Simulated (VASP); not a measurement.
# Mg (P-62m) in VASP: further runs

Runs on Mg. Level: PBE. Tasks: single point.

Everything below comes from runs of VASP 6.6.1. Logs are shortened: lines on timing, memory, paths and dates and some standing lists are left out, and cuts for length are marked.

**1. The cell of the first run**

It takes space group P-62m (No. 189, hexagonal). The conventional cell has a = 5.424 Å, b = 5.424 Å, c = 4.727 Å, α = 90.00°, β = 90.00°, γ = 120.00°. Within 4.0 Å of Mg (site symmetry m2m) lie 8 Mg at 3.04 to 3.32 Å. Mg (site symmetry -62m) has 6 Mg at 3.04 Å within 4.0 Å.

**2. Single point, PBE**

INCAR

```
  PREC = Accurate
  ENCUT = 520
  EDIFF = 1E-6
  ISMEAR = 0
  SIGMA = 0.1
  LREAL = F
  LASPH = T
  NELM = 60
  ALGO = Fast
  ISIF = 2
  LWAVE = F
  LCHARG = T
  GGA = PE
  LELF = T
  LVHAR = T
  NBANDS = 12
```

KPOINTS

```
Automatic mesh
0
Gamma
  6 6 4
```

POSCAR

```
Mg
1.0
    5.4242826732      0.0000000000      0.0000000000
   -2.7121413366      4.6975665923      0.0000000000
    0.0000000000      0.0000000000      4.7267429251
Mg
4
Direct
    0.6467583833      0.0000000000      0.0000000000
    0.3532416167      0.3532416167      0.0000000000
    0.0000000000      0.6467583833      0.0000000000
    0.0000000000      0.0000000000      0.5000000000
```

Potentials or basis: VASP PAW PBE potentials, release 64 (Mg).

Run with:

```console
$ cat potpaw_PBE.64/Mg/POTCAR > POTCAR
$ mpirun -np 1 vasp_std > vasp.out
```

OUTCAR:

```text
PREC = Accurate
   ENCUT = 520
   EDIFF = 1E-6
   ISMEAR = 0
   LREAL = F
   LASPH = T
   NELM = 60
   ISIF = 2
   GGA = PE

 ion  position               nearest neighbor table
   1  0.647  0.000  0.000-   2 3.04   3 3.04   2 3.04   3 3.04   4 3.04   4 3.04   2 3.32   3 3.32

   2  0.353  0.353  0.000-   3 3.04   3 3.04   1 3.04   1 3.04   4 3.04   4 3.04   1 3.32   3 3.32

   3  0.000  0.647  0.000-   2 3.04   2 3.04   1 3.04   1 3.04   4 3.04   4 3.04   1 3.32   2 3.32

   4  0.000  0.000  0.500-   1 3.04   1 3.04   3 3.04   2 3.04   2 3.04   3 3.04

  LATTYP: Found a hexagonal cell.
 ALAT       =     5.4242826732
 C/A-ratio  =     0.8714042409

  Lattice vectors:

 A1 = (   5.4242826732,   0.0000000000,   0.0000000000)
 A2 = (  -2.7121413366,   4.6975665923,   0.0000000000)
 A3 = (   0.0000000000,   0.0000000000,   4.7267429251)

Analysis of symmetry for initial positions (statically):
=====================================================================
 Subroutine PRICEL returns:
 Original cell was already a primitive cell.

 Routine SETGRP: Setting up the symmetry group for a
 hexagonal supercell.

 Subroutine GETGRP returns: Found 12 space group operations
 (whereof 12 operations were pure point group operations)
 out of a pool of 24 trial point group operations.

The static configuration has the point symmetry D_3h.

Analysis of symmetry for dynamics (positions and initial velocities):
=====================================================================
 Subroutine PRICEL returns:
 Original cell was already a primitive cell.

 Routine SETGRP: Setting up the symmetry group for a
 hexagonal supercell.

 Subroutine GETGRP returns: Found 12 space group operations
 (whereof 12 operations were pure point group operations)
 out of a pool of 24 trial point group operations.

The dynamic configuration has the point symmetry D_3h.

 Subroutine INISYM returns: Found 12 space group operations
 (whereof 12 operations are pure point group operations),
 and found     1 'primitive' translations

----------------------------------------------------------------------------------------

                                     Primitive cell

  volume of cell :     120.4418

  direct lattice vectors                    reciprocal lattice vectors
     5.424282673  0.000000000  0.000000000     0.184356174  0.106438087  0.000000000
    -2.712141337  4.697566592  0.000000000     0.000000000  0.212876173  0.000000000
     0.000000000  0.000000000  4.726742925     0.000000000  0.000000000  0.211562172

[... 97 lines left out ...]
   EFERMI =   0.00;   METHOD = LEGACY
   ISMEAR =     0;   SIGMA  =   0.10  broadening in eV -4-tet -1-fermi 0-gaus
   EFERMI_NEDOS =   21; number of points for ismear=-14 and -15
   IALGO  =     68    algorithm
   IMIX   =      4    mixing-type and parameters
     AMIX     =   0.40;   BMIX     =  1.00
     AMIX_MAG =   1.60;   BMIX_MAG =  1.00
  volume/ion in A,a.u.               =      30.11       203.20
  Fermi-wavevector in a.u.,A,eV,Ry     =   0.662998  1.252885  5.980669  0.439567
  Thomas-Fermi vector in A             =   1.736241
   LORBIT       =      0    0 simple, 1 ext, 2 COOP (PROOUT), +10 PAW based schemes
   GGA     = PE    functional components
   LHFCALC =     F    Hartree Fock is set to
   AEXX    =    0.0000 exact exchange contribution
   IVDW    =     0    specifies the selected vdW correction
   LEPSILON=     F    determine dielectric tensor
   LRPA    =     F    only Hartree local field effects (RPA)
 non-spin polarized calculation
 RMM-DIIS sequential band-by-band and
 Gauss-broadening in eV      SIGMA  =   0.10
  energy-cutoff  :      520.00
  volume of cell :      120.44
 maximum number of plane-waves:      3270
   NGX = 21   NGY = 21   NGZ = 17

 number of electron       8.0000000 magnetization

 Free energy of the ion-electron system (eV)
  ---------------------------------------------------
  ext. energy  EPLUGINS =         0.00000000
  ---------------------------------------------------
  free energy    TOTEN  =        -4.69443751 eV

  energy without entropy =       -4.68597391  energy(sigma->0) =       -4.69020571

 E-fermi :   1.1704     XC(G=0):  -7.5244

 val. band max:        1.1569348404   @ k =   0.1667   0.0000   0.2500
 cond. band min:       1.1734261191   @ k =   0.1667   0.0000   0.0000
 fundamental gap:      0.0164912787
 Fermi energy:         1.1703757255

 k-point     1 :       0.0000    0.0000    0.0000
  band No.  band energies     occupation
      1      -4.7587      2.00000
      2       1.1271      1.45926
      3       1.4790      0.00001
      4       1.4790      0.00001
      5       1.5096      0.00000
      6       2.0239      0.00000
      7       2.6038      0.00000
      8       2.6038      0.00000
      9       2.9117      0.00000
     10       7.1917      0.00000
     11       7.1917      0.00000
     12       7.3965      0.00000
[... 286 lines left out ...]
 k-point    21 :       0.3333    0.3333    0.5000
  band No.  band energies     occupation
      1      -1.8805      2.00000
      2      -1.3492      2.00000
      3      -1.3492      2.00000
      4      -0.9147      2.00000
      5       0.7157      2.00000
      6       0.7157      2.00000
      7       4.7981      0.00000
      8       4.7981      0.00000
      9       5.1964      0.00000
     10       6.4966      0.00000
     11       6.4966      0.00000
     12       7.5187      0.00000

------------------------ aborting loop because EDIFF is reached ----------------------------------------

  FORCE on cell =-STRESS in cart. coord.  units (eV):
  Direction    XX          YY          ZZ          XY          YZ          ZX
  --------------------------------------------------------------------------------------
  -------------------------------------------------------------------------------------
  Total        0.0152614      0.0152614     -0.1588778      0.0000000      0.0000000      0.0000000
  in kB        0.2030155      0.2030155     -2.1134725      0.0000000      0.0000000      0.0000000
  external PRESSURE =      -0.5691472 kB  Pullay stress =       0.0000000 kB

 VOLUME and BASIS-vectors are now :
 -----------------------------------------------------------------------------
  energy-cutoff  :      520.00
  volume of cell :      120.44
      direct lattice vectors                 reciprocal lattice vectors
     5.424282673  0.000000000  0.000000000     0.184356174  0.106438087  0.000000000
    -2.712141337  4.697566592  0.000000000     0.000000000  0.212876173  0.000000000
     0.000000000  0.000000000  4.726742925     0.000000000  0.000000000  0.211562172

 POSITION                                       TOTAL-FORCE (eV/Angst)
 -----------------------------------------------------------------------------------
      3.50820      0.00000      0.00000         0.032100      0.000000      0.000000
      0.95804      1.65938      0.00000        -0.016050     -0.027799     -0.000000
     -1.75410      3.03819      0.00000        -0.016050      0.027799      0.000000
      0.00000      0.00000      2.36337         0.000000     -0.000000      0.000000
 -----------------------------------------------------------------------------------
    total drift:                               -0.000000     -0.000000     -0.000000

  FREE ENERGIE OF THE ION-ELECTRON SYSTEM (eV)
  ---------------------------------------------------
  free  energy   TOTEN  =        -4.6944375115 eV

  energy  without entropy=       -4.6859739140  energy(sigma->0) =       -4.69020571
```

Wall time 31 s (1 thread of Intel Xeon 6975P-C, shared host); peak memory 0.23 GiB.

What came out:

```yaml
Free_energy: -4.6944 eV
Pressure: -0.1 GPa
Largest_force: 0.032 eV/Å
Band_gap_on_the_k_mesh: zero (band 4 reaches 2.75 eV, above the bottom of band 5 at 0.53 eV)
```

Forces on the atoms (eV/Å):
```
Mg   0.032  0.000  0.000
Mg  -0.016 -0.028  0.000
Mg  -0.016  0.028  0.000
Mg   0.000  0.000  0.000
```

Stress tensor (GPa, compression positive):
```
 0.02  0.00  0.00
 0.00  0.02  0.00
 0.00  0.00 -0.21
```

**3. Single point, PBE**

This run uses another cell than the first one, of 32.52 Å³/atom, 1.080 times its volume.

INCAR

```
PREC = Accurate
ENCUT = 520
EDIFF = 1E-6
ISMEAR = 0
SIGMA = 0.1
LREAL = False
LASPH = True
NELM = 100
ALGO = Normal
ISIF = 2
LWAVE = False
LCHARG = False
GGA = PE
NBANDS = 12
```

KPOINTS

```
regular mesh
0
Gamma
  6 6 4
```

POSCAR

```
Mg
1.0
    5.4649133934      0.0000000000      0.0000000000
   -2.7324566967      4.7327538282      0.0000000000
    0.0000000000      0.0000000000      5.0299987810
Mg
4
Direct
    0.6611520145      0.0000000000      0.0000000000
    0.3388479855      0.3388479855      0.0000000000
    0.0000000000      0.6611520145      0.0000000000
    0.0000000000      0.0000000000      0.5000000000
```

Potentials or basis: VASP PAW PBE potentials, release 64 (Mg).

Run with:

```console
$ cat potpaw_PBE.64/Mg/POTCAR > POTCAR
$ mpirun -np 1 vasp_std > vasp.out
```

Run time: 36 s. Hardware: 1 thread of Intel Xeon 6975P-C, shared host; peak memory 0.24 GiB.

The run converged. Its results:

| Property | Result |
| --- | --- |
| Free energy | -4.6357 eV |
| Pressure | -1.2 GPa |
| Largest force | 0.075 eV/Å |
| Band gap on the k mesh | zero (band 4 reaches 2.09 eV, above the bottom of band 5 at 0.38 eV) |

Forces in eV/Å, atoms in the order of the input:
```
Mg  -0.075  0.000  0.000
Mg   0.037  0.065  0.000
Mg   0.037 -0.065  0.000
Mg   0.000  0.000  0.000
```

Stress tensor (GPa, compression positive):
```
-1.07  0.00  0.00
 0.00 -1.07  0.00
 0.00  0.00 -1.42
```

Levels at points of the mesh, in eV from the Fermi level:
```
           k point  band 2  band 3  band 4  band 5  band 6  band 7
(0.00, 0.00, 0.00)   -0.23   -0.16    0.38    0.38    1.06    1.24
(0.50, 0.00, 0.00)   -3.72   -0.94   -0.61    0.80    2.07    2.10
(0.00, 0.00, 0.50)   -3.34    0.65    1.14    1.14    1.40    2.25
(0.50, 0.00, 0.50)   -3.10   -2.40   -0.87   -0.40    0.32    1.39
```

**4. Single point, PBE**

This run uses another cell than the first one, of 30.77 Å³/atom, 1.022 times its volume.

INCAR

```
SYSTEM = Mg
ALGO = Normal ; EDIFF = 1E-6
ENCUT = 520 ; GGA = PE
ISIF = 2 ; ISMEAR = 0
LASPH = .True. ; LCHARG = .False.
LREAL = .False. ; LWAVE = .False.
NBANDS = 12 ; NELM = 100
PREC = Accurate ; SIGMA = 0.1
```

KPOINTS

```
k-points
0
Gamma
  6 6 8
  0 0 0
```

POSCAR

```
Mg
1.0
    5.2842611068      0.0000000000      0.0000000000
   -2.6421305534      4.5763043587      0.0000000000
    0.0000000000      0.0000000000      5.0896777784
Mg
4
Direct
    0.6609659769      0.0000000000      0.0000000000
    0.3390340231      0.3390340231      0.0000000000
    0.0000000000      0.6609659769      0.0000000000
    0.0000000000      0.0000000000      0.5000000000
```

Potentials or basis: VASP PAW PBE potentials, release 64 (Mg).

Run with:

```console
$ cat potpaw_PBE.64/Mg/POTCAR > POTCAR
$ mpirun -np 1 vasp_std > vasp.out
```

OUTCAR:

```text
SYSTEM = Mg
   EDIFF = 1E-6
   ENCUT = 520
   GGA = PE
   ISIF = 2
   ISMEAR = 0
   LASPH = .True.
   LREAL = .False.
   NELM = 100
   PREC = Accurate

 ion  position               nearest neighbor table
   1  0.661  0.000  0.000-   3 3.03   2 3.03   2 3.03   3 3.03   2 3.10   3 3.10   4 3.11   4 3.11

   2  0.339  0.339  0.000-   1 3.03   1 3.03   3 3.03   3 3.03   3 3.10   1 3.10   4 3.11   4 3.11

   3  0.000  0.661  0.000-   1 3.03   1 3.03   2 3.03   2 3.03   2 3.10   1 3.10   4 3.11   4 3.11

   4  0.000  0.000  0.500-   2 3.11   3 3.11   2 3.11   3 3.11   1 3.11   1 3.11

  LATTYP: Found a hexagonal cell.
 ALAT       =     5.2842611068
 C/A-ratio  =     0.9631768142

  Lattice vectors:

 A1 = (   5.2842611068,   0.0000000000,   0.0000000000)
 A2 = (  -2.6421305534,   4.5763043587,   0.0000000000)
 A3 = (   0.0000000000,   0.0000000000,   5.0896777784)

Analysis of symmetry for initial positions (statically):
=====================================================================
 Subroutine PRICEL returns:
 Original cell was already a primitive cell.

 Routine SETGRP: Setting up the symmetry group for a
[... 182 lines left out ...]
      1      -4.8552      2.00000
      2       0.7170      2.00000
      3       0.9637      1.87353
      4       1.6934      0.00000
      5       1.6934      0.00000
      6       2.2272      0.00000
      7       2.2611      0.00000
      8       2.9629      0.00000
      9       2.9629      0.00000
     10       6.8447      0.00000
     11       6.8447      0.00000
     12       6.9043      0.00000
[... 331 lines left out ...]
 k-point    24 :       0.3333    0.0000    0.3750
  band No.  band energies     occupation
      1      -3.5238      2.00000
      2      -1.3976      2.00000
      3      -1.0765      2.00000
      4       0.7969      1.99990
      5       1.2741      0.00421
      6       1.5700      0.00000
      7       3.2720      0.00000
      8       4.1743      0.00000
      9       5.0639      0.00000
     10       6.2181      0.00000
     11       6.7404      0.00000
     12       7.8285      0.00000

 [... further k-points ...]
[... 5 lines left out ...]
  --------------------------------------------------------------------------------------
  -------------------------------------------------------------------------------------
  Total       -0.0567279     -0.0567279     -0.0146992      0.0000000     -0.0000000      0.0000000
  in kB       -0.7384444     -0.7384444     -0.1913433      0.0000000     -0.0000000      0.0000000
  external PRESSURE =      -0.5560774 kB  Pullay stress =       0.0000000 kB

 VOLUME and BASIS-vectors are now :
 -----------------------------------------------------------------------------
  energy-cutoff  :      520.00
  volume of cell :      123.08
      direct lattice vectors                 reciprocal lattice vectors
     5.284261107  0.000000000  0.000000000     0.189241216  0.109258467  0.000000000
    -2.642130553  4.576304359  0.000000000     0.000000000  0.218516935  0.000000000
     0.000000000  0.000000000  5.089677778     0.000000000  0.000000000  0.196476092

 POSITION                                       TOTAL-FORCE (eV/Angst)
 -----------------------------------------------------------------------------------
      3.49272      0.00000      0.00000         0.005261      0.000000     -0.000000
      0.89577      1.55152      0.00000        -0.002631     -0.004556     -0.000000
     -1.74636      3.02478      0.00000        -0.002631      0.004556      0.000000
      0.00000      0.00000      2.54484         0.000000      0.000000      0.000000
 -----------------------------------------------------------------------------------
    total drift:                               -0.000000     -0.000000     -0.000000

  FREE ENERGIE OF THE ION-ELECTRON SYSTEM (eV)
  ---------------------------------------------------
  free  energy   TOTEN  =        -4.6259948595 eV

  energy  without entropy=       -4.6148967563  energy(sigma->0) =       -4.62044581
```

OSZICAR:

```text
N       E                     dE             d eps       ncg     rms          rms(c)
DAV:   1     0.351322773749E+01    0.35132E+01   -0.22743E+03   840   0.456E+02
DAV:   2    -0.445533156106E+01   -0.79686E+01   -0.76620E+01  1040   0.497E+01
DAV:   3    -0.470950465046E+01   -0.25417E+00   -0.25240E+00  1068   0.686E+00
DAV:   4    -0.471155196510E+01   -0.20473E-02   -0.20471E-02   968   0.734E-01
DAV:   5    -0.471158053129E+01   -0.28566E-04   -0.28566E-04  1040   0.919E-02    0.157E+00
DAV:   6    -0.464905503087E+01    0.62526E-01   -0.65605E-02   932   0.762E-01    0.943E-01
DAV:   7    -0.462648260883E+01    0.22572E-01   -0.83738E-02   944   0.944E-01    0.178E-01
DAV:   8    -0.462596913217E+01    0.51348E-03   -0.65696E-03   904   0.384E-01    0.188E-02
DAV:   9    -0.462598530030E+01   -0.16168E-04   -0.10361E-04  1056   0.502E-02    0.945E-03
DAV:  10    -0.462599367419E+01   -0.83739E-05   -0.66251E-06   956   0.109E-02    0.208E-03
DAV:  11    -0.462599488254E+01   -0.12084E-05   -0.73404E-07   700   0.371E-03    0.542E-04
DAV:  12    -0.462599485952E+01    0.23021E-07   -0.11028E-07   512   0.145E-03
   1 F= -.46259949E+01 E0= -.46204458E+01  d E =-.110981E-01
```

stdout:

```text
POSCAR found type information on POSCAR Mg
 POSCAR found :  1 types and       4 ions
 scaLAPACK will be used
 LDA part: xc-table for (Slater+PW92), standard interpolation
 POSCAR, INCAR and KPOINTS ok, starting setup
 FFT: planning ... GRIDC
 FFT: planning ... GRID_SOFT
 FFT: planning ... GRID
 WAVECAR not read
 entering main loop
```

It took 37 s on 1 thread of Intel Xeon 6975P-C, shared host; peak memory 0.25 GiB.

Results:

```yaml
Free_energy: -4.6260 eV
Pressure: -0.1 GPa
Largest_force: 0.005 eV/Å
Band_gap_on_the_k_mesh: zero (band 4 reaches 2.33 eV, above the bottom of band 5 at 0.56 eV)
```

Forces on the atoms (eV/Å):
```
Mg   0.005  0.000  0.000
Mg  -0.003 -0.005  0.000
Mg  -0.003  0.005  0.000
Mg   0.000  0.000  0.000
```

Levels at points of the mesh, in eV from the Fermi level:
```csv
k point,band 1,band 2,band 3,band 4,band 5,band 6,band 7,band 8
"(0.00, 0.00, 0.00)",-5.93,-0.35,-0.11,0.62,0.62,1.16,1.19,1.89
"(0.50, 0.00, 0.00)",-4.52,-3.77,-0.86,-0.34,0.73,1.97,2.00,2.61
"(0.00, 0.00, 0.50)",-5.20,-3.38,0.81,1.26,1.26,1.48,2.62,2.62
"(0.50, 0.00, 0.50)",-3.66,-3.20,-2.31,-0.86,-0.37,0.54,1.66,2.65
```

**5. Overview**

| cell | k mesh | gap on the mesh (eV) | pressure (GPa) | largest force (eV/Å) |
| --- | --- | --- | --- | --- |
| a = 5.424, b = 5.424, c = 4.727 Å, angles 90.0, 90.0, 120.0°, 4 atoms | 6 × 6 × 4 | none | -0.1 | 0.03 |
| a = 5.465, b = 5.465, c = 5.030 Å, angles 90.0, 90.0, 120.0°, 4 atoms | 6 × 6 × 4 | none | -1.2 | 0.07 |
| a = 5.284, b = 5.284, c = 5.090 Å, angles 90.0, 90.0, 120.0°, 4 atoms | 6 × 6 × 8 | none | -0.1 | 0.01 |

Alike in all rows: task single point; level PBE; potentials or basis VASP PAW PBE potentials, release 64 (Mg); no spin polarisation; cutoff (eV) 520; smearing gaussian 0.1 eV.

Absolute energies hang on the potentials; compare differences alone.
